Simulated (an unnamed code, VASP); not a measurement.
One calculation of NiO, two programs

```xyz
2
Lattice="0.0000 2.1082 2.1082 2.1082 0.0000 2.1082 2.1082 2.1082 0.0000" Properties=species:S:1:pos:R:3 pbc="T T T"
Ni    0.0000    0.0000    0.0000
O     2.1082    2.1082    2.1082
```

Alike in both runs: functional PBE; k mesh 18 × 18 × 18; occupations gaussian, width 0.1 eV; collinear spin.

The unnamed code relaxed the structure, and its values are those at the end. VASP's run is a single point on that final structure, the one shown.

```csv
,VASP,unnamed code
version,VASP 6.6.1,unnamed code
potentials or method,"VASP PAW PBE potentials, release 64 (Ni, O)","scalar-relativistic, plane waves, PAW"
plane-wave cutoff (eV),520,420
valence electrons in the cell,16,24
```

The unnamed code gave:

| Item | Value |
| --- | --- |
| gap on the k mesh at the Fermi level (eV) | none |
| pressure (GPa) | 0.0 |
| net moment per atom (μB) | 0.90 |
| size of the moment on the site where the two differ most (μB) | 0.29 |

Task: What did VASP give for the same quantities?

Result: gap on the k mesh at the Fermi level (eV): none; pressure (GPa): -0.6; net moment per atom (μB): 0.88; size of the moment on the site where the two differ most (μB): 0.27.

Site moments also hang on the region over which each program counts them. A gap of «none» marks a metal or a gap that the smearing closes. The functional is the same, so the differences come from potentials, cutoffs and numerics. VASP's potentials hold 16 valence electrons a cell and the unnamed code's 24, so a difference there can come from the potentials and not from the codes.

Run times:

- unnamed code: 39 s of wall time on 2 threads of an Intel Xeon Platinum 8259CL (Skylake/Cascade Lake), started by `dft run input.yaml --threads 2 --pin off --max-ram 5120MiB --backend cpu --events-out ev --progress --plain --runs-dir out`.

Each run was timed once on a host shared with other jobs, which can slow it. The unnamed code's time covers its whole relaxation, of 7 steps. The unnamed code was a development build. These times show the scale of the cost.
